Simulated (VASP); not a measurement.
# Co in VASP: notebook

The runs below take Co through single point, with PBE.

All numbers are computed with VASP 6.6.1; they aren't measurements. Logs are shortened: lines on timing, memory, paths and dates and some standing lists are left out, and cuts for length are marked.

### 1 The cell of the first run

The cell holds a slab with vacuum, 6 atoms: a = 2.540 Å, b = 2.540 Å, c = 25.367 Å, α = 90.00°, β = 90.00°, γ = 120.00°.

### 2 Single point, PBE

INCAR

```
SYSTEM = Co
PREC = Accurate
ENCUT = 520
EDIFF = 1E-6
ISMEAR = -1
SIGMA = 0.05
LREAL = .FALSE.
LASPH = .TRUE.
NELM = 100
ALGO = Normal
ISIF = 2
LWAVE = .FALSE.
LCHARG = .FALSE.
LDIPOL = .TRUE.
IDIPOL = 3
DIPOL = 0.5 0.5 0.500
GGA = PE
NBANDS = 36
```

KPOINTS

```
regular mesh
0
G
  12 12 1
  0 0 0
```

POSCAR

```
Co
1.0
    2.5395032940      0.0000000000      0.0000000000
   -1.2697516470      2.1992743656      0.0000000000
    0.0000000000      0.0000000000     25.3674787838
Co
6
Direct
    0.6666666667      0.3333333333      0.2956541351
    0.3333333333      0.6666666667      0.3773924811
    0.0000000000      0.0000000000      0.4591308270
    0.6666666667      0.3333333333      0.5408691730
    0.3333333333      0.6666666667      0.6226075189
    0.0000000000      0.0000000000      0.7043458649
```

Potentials or basis: VASP PAW PBE potentials, release 64 (Co).

Run with:

```
cat potpaw_PBE.64/Co/POTCAR > POTCAR
mpirun -np 1 vasp_std > vasp.out
```

OUTCAR:

```text
SYSTEM = Co
   PREC = Accurate
   ENCUT = 520
   EDIFF = 1E-6
   ISMEAR = -1
   LREAL = .FALSE.
   LASPH = .TRUE.
   NELM = 100
   ISIF = 2
   GGA = PE

 ion  position               nearest neighbor table
   1  0.667  0.333  0.296-   2 2.54   2 2.54   2 2.54
   2  0.333  0.667  0.377-   3 2.54   3 2.54   3 2.54   1 2.54   1 2.54   1 2.54
   3  0.000  0.000  0.459-   2 2.54   2 2.54   2 2.54   4 2.54   4 2.54   4 2.54
   4  0.667  0.333  0.541-   5 2.54   5 2.54   5 2.54   3 2.54   3 2.54   3 2.54
   5  0.333  0.667  0.623-   4 2.54   4 2.54   4 2.54   6 2.54   6 2.54   6 2.54
   6  0.000  0.000  0.704-   5 2.54   5 2.54   5 2.54

  LATTYP: Found a hexagonal cell.
 ALAT       =     2.5395032940
 C/A-ratio  =     9.9891497852

  Lattice vectors:

 A1 = (   2.5395032940,   0.0000000000,   0.0000000000)
 A2 = (  -1.2697516470,   2.1992743656,   0.0000000000)
 A3 = (   0.0000000000,   0.0000000000,  25.3674787838)

Analysis of symmetry for initial positions (statically):
=====================================================================
 Subroutine PRICEL returns:
 Original cell was already a primitive cell.

 Routine SETGRP: Setting up the symmetry group for a
 hexagonal supercell.

 Subroutine GETGRP returns: Found 12 space group operations
 (whereof  6 operations were pure point group operations)
 out of a pool of 24 trial point group operations.

The static configuration has the point symmetry C_3v.
 The point group associated with its full space group is D_3d.

Analysis of symmetry for dynamics (positions and initial velocities):
=====================================================================
 Subroutine PRICEL returns:
 Original cell was already a primitive cell.

 Routine SETGRP: Setting up the symmetry group for a
 hexagonal supercell.

 Subroutine GETGRP returns: Found 12 space group operations
 (whereof  6 operations were pure point group operations)
 out of a pool of 24 trial point group operations.

The dynamic configuration has the point symmetry C_3v.
 The point group associated with its full space group is D_3d.

 Subroutine INISYM returns: Found 12 space group operations
 (whereof  6 operations are pure point group operations),
 and found     1 'primitive' translations

----------------------------------------------------------------------------------------

[... 100 lines left out ...]
   ISIF   =      2    stress and relaxation
   ISYM   =      2    0-nonsym 1-usesym 2-fastsym
   POTIM  = 0.5000    time-step for ionic-motion
   TEBEG  =    0.0;   TEEND  =   0.0 temperature during run
   PSTRESS=    0.0 pullay stress
   NELECT =      54.0000    total number of electrons
   NUPDOWN=      -1.0000    fix difference up-down
   EMIN   =  10.00;   EMAX   =-10.00  energy-range for DOS
   EFERMI =   0.00;   METHOD = LEGACY
   ISMEAR =    -1;   SIGMA  =   0.05  broadening in eV -4-tet -1-fermi 0-gaus
   EFERMI_NEDOS =   21; number of points for ismear=-14 and -15
   IALGO  =     38    algorithm
   IMIX   =      4    mixing-type and parameters
     AMIX     =   0.40;   BMIX     =  1.00
     AMIX_MAG =   1.60;   BMIX_MAG =  1.00
  volume/ion in A,a.u.               =      23.61       159.35
  Fermi-wavevector in a.u.,A,eV,Ry     =   1.186964  2.243037 19.169028  1.408884
  Thomas-Fermi vector in A             =   2.323126
   LORBIT       =      0    0 simple, 1 ext, 2 COOP (PROOUT), +10 PAW based schemes
   GGA     = PE    functional components
   LHFCALC =     F    Hartree Fock is set to
   AEXX    =    0.0000 exact exchange contribution
   IVDW    =     0    specifies the selected vdW correction
   LEPSILON=     F    determine dielectric tensor
   LRPA    =     F    only Hartree local field effects (RPA)
 non-spin polarized calculation
  energy-cutoff  :      520.00
  volume of cell :      141.68
 maximum number of plane-waves:      3851
 NGX is ok and might be reduce to    20
   NGX =  9   NGY =  9   NGZ = 95

 dipolmoment           0.000000      0.000000     -0.000000 electrons x Angstroem

 number of electron      54.0000008 magnetization

 dipolmoment           0.000000      0.000000      0.000002 electrons x Angstroem

 Free energy of the ion-electron system (eV)
  ---------------------------------------------------
  ext. energy  EPLUGINS =         0.00000000
  ---------------------------------------------------
  free energy    TOTEN  =       -38.70954806 eV

  energy without entropy =      -38.56229777  energy(sigma->0) =      -38.63592292

 E-fermi :   1.9632     XC(G=0):  -7.1504

 val. band max:        1.9616001905   @ k =   0.3333   0.2500   0.0000
 cond. band min:       1.9651177524   @ k =   0.1667   0.1667   0.0000
 fundamental gap:      0.0035175619
 Fermi energy:         1.9631685514

 k-point     1 :       0.0000    0.0000    0.0000
  band No.  band energies     occupation
      1      -6.1532      2.00000
      2      -5.4982      2.00000
      3      -4.5030      2.00000
      4      -3.3803      2.00000
      5      -2.5403      2.00000
      6      -2.2610      2.00000
[... 730 lines left out ...]
     35       7.4961      0.00000
     36       8.1515      0.00000

------------------------ aborting loop because EDIFF is reached ----------------------------------------

 vacuum level on the upper side and lower side of the slab       (xc-potential included)        -0.191        -0.191

  FORCE on cell =-STRESS in cart. coord.  units (eV):
  Direction    XX          YY          ZZ          XY          YZ          ZX
  --------------------------------------------------------------------------------------
  -------------------------------------------------------------------------------------
  Total      -11.2833739    -11.2833739     -9.3411662      0.0000000      0.0000000      0.0000000
  in kB     -127.5980576   -127.5980576   -105.6345980      0.0000000      0.0000000      0.0000000
  external PRESSURE =    -120.2769044 kB  Pullay stress =       0.0000000 kB

 VOLUME and BASIS-vectors are now :
 -----------------------------------------------------------------------------
  energy-cutoff  :      520.00
  volume of cell :      141.68
      direct lattice vectors                 reciprocal lattice vectors
     2.539503294  0.000000000  0.000000000     0.393777792  0.227347714  0.000000000
    -1.269751647  2.199274366  0.000000000     0.000000000  0.454695428  0.000000000
     0.000000000  0.000000000 25.367478784     0.000000000  0.000000000  0.039420551

 POSITION                                       TOTAL-FORCE (eV/Angst)
 -----------------------------------------------------------------------------------
      1.26975      0.73309      7.50000        -0.000000      0.000000      1.038770
     -0.00000      1.46618      9.57350         0.000000      0.000000     -0.206887
      0.00000      0.00000     11.64699         0.000000      0.000000     -0.070866
      1.26975      0.73309     13.72049         0.000000     -0.000000      0.070866
     -0.00000      1.46618     15.79398        -0.000000     -0.000000      0.206887
      0.00000      0.00000     17.86748         0.000000     -0.000000     -1.038770
 -----------------------------------------------------------------------------------
    total drift:                               -0.000000      0.000000      0.000244

  FREE ENERGIE OF THE ION-ELECTRON SYSTEM (eV)
  ---------------------------------------------------
  free  energy   TOTEN  =       -38.7095480601 eV

  energy  without entropy=      -38.5622977741  energy(sigma->0) =      -38.63592292

 vacuum level on the upper side and lower side of the slab         6.913         6.913
```

stdout:

```text
POSCAR found type information on POSCAR Co
 POSCAR found :  1 types and       6 ions
 scaLAPACK will be used
 LDA part: xc-table for (Slater+PW92), standard interpolation
 POSCAR, INCAR and KPOINTS ok, starting setup
 FFT: planning ... GRIDC
 FFT: planning ... GRID_SOFT
 FFT: planning ... GRID
 WAVECAR not read
 entering main loop
```

It took 2.3 min on 1 thread of Intel Xeon 6975P-C (Granite Rapids), shared host; peak memory 0.28 GiB.

Results:

```yaml
Free_energy: -38.7095 eV
Largest_force: 1.039 eV/Å
Band_gap_on_the_k_mesh: zero (bands 27 and 28 overlap by 0.82 eV)
```

Forces on the atoms (eV/Å):
```
Co   0.000  0.000  1.039
Co   0.000  0.000 -0.207
Co   0.000  0.000 -0.071
Co   0.000  0.000  0.071
Co   0.000  0.000  0.207
Co   0.000  0.000 -1.039
```

Levels at points of the mesh, in eV from the Fermi level:
| k point | band 23 | band 24 | band 25 | band 26 | band 27 | band 28 | band 29 | band 30 |
| --- | --- | --- | --- | --- | --- | --- | --- | --- |
| (0.00, 0.00, 0.00) | -1.16 | -0.50 | -0.50 | -0.49 | -0.49 | -0.34 | -0.34 | -0.08 |
| (0.50, 0.00, 0.00) | 0.22 | 0.23 | 0.29 | 0.30 | 0.35 | 0.42 | 0.51 | 0.51 |

Caveat: the run has no spin polarisation. Spin polarisation is off, so any magnetic state and its effect on volume and gap are missing.

### 3 Single point, PBE, collinear spin, antiferromagnetic start

INCAR

```
SYSTEM = Co
ALGO = Normal
DIPOL = 0.5 0.5 0.500
EDIFF = 1E-6
ENCUT = 520
GGA = PE
IDIPOL = 3
ISIF = 2
ISMEAR = -1
ISPIN = 2
LASPH = .True.
LCHARG = .False.
LDIPOL = .True.
LMAXMIX = 4
LORBIT = 11
LREAL = .False.
LWAVE = .False.
MAGMOM = 2 -2 2 -2 2 -2
NBANDS = 40
NELM = 150
PREC = Accurate
SIGMA = 0.05
```

KPOINTS

```
k-points
0
Gamma
  12 12 1
  0 0 0
```

POSCAR is that of step 2.

Potentials or basis: VASP PAW PBE potentials, release 64 (Co).

Run with:

```
cat potpaw_PBE.64/Co/POTCAR > POTCAR
mpirun -np 1 vasp_std > vasp.out
```

It took 12 min on 1 thread of Intel Xeon 6975P-C (Granite Rapids), shared host; peak memory 0.39 GiB.

The run converged. Its results:

| Quantity | Value |
| --- | --- |
| Free energy | -39.1617 eV |
| Largest force | 0.447 eV/Å |
| Band gap on the k mesh | zero (filled and empty bands overlap) |
| Net moment | 0.00 μB per cell |
| Site moments | Co +1.76, -1.00, +0.52, -0.52, +1.00, -1.76 μB |
| Valence electrons inside the program's atomic spheres | Co 8.01, 8.15, 8.16 (each value once) |

Forces in eV/Å, atoms in the order of the input:
```
Co   0.000  0.000  0.447
Co   0.000  0.000  0.283
Co   0.000  0.000 -0.023
Co   0.000  0.000  0.023
Co   0.000  0.000 -0.283
Co   0.000  0.000 -0.447
```

Levels at points of the mesh, in eV from the Fermi level:
Spin up:
| k point | band 25 | band 26 | band 27 | band 28 | band 29 | band 30 |
| --- | --- | --- | --- | --- | --- | --- |
| (0.00, 0.00, 0.00) | -0.87 | -0.50 | -0.50 | -0.46 | -0.46 | -0.18 |
| (0.50, 0.00, 0.00) | 0.22 | 0.23 | 0.41 | 0.69 | 0.71 | 0.92 |
Spin down:
```csv
k point,band 23,band 24,band 25,band 26,band 27,band 28,band 29,band 30,band 31,band 32
"(0.00, 0.00, 0.00)",-1.05,-0.87,-0.87,-0.50,-0.50,-0.46,-0.46,-0.18,0.03,0.03
"(0.50, 0.00, 0.00)",-0.23,-0.01,0.22,0.23,0.41,0.69,0.71,0.92,1.20,1.62
```
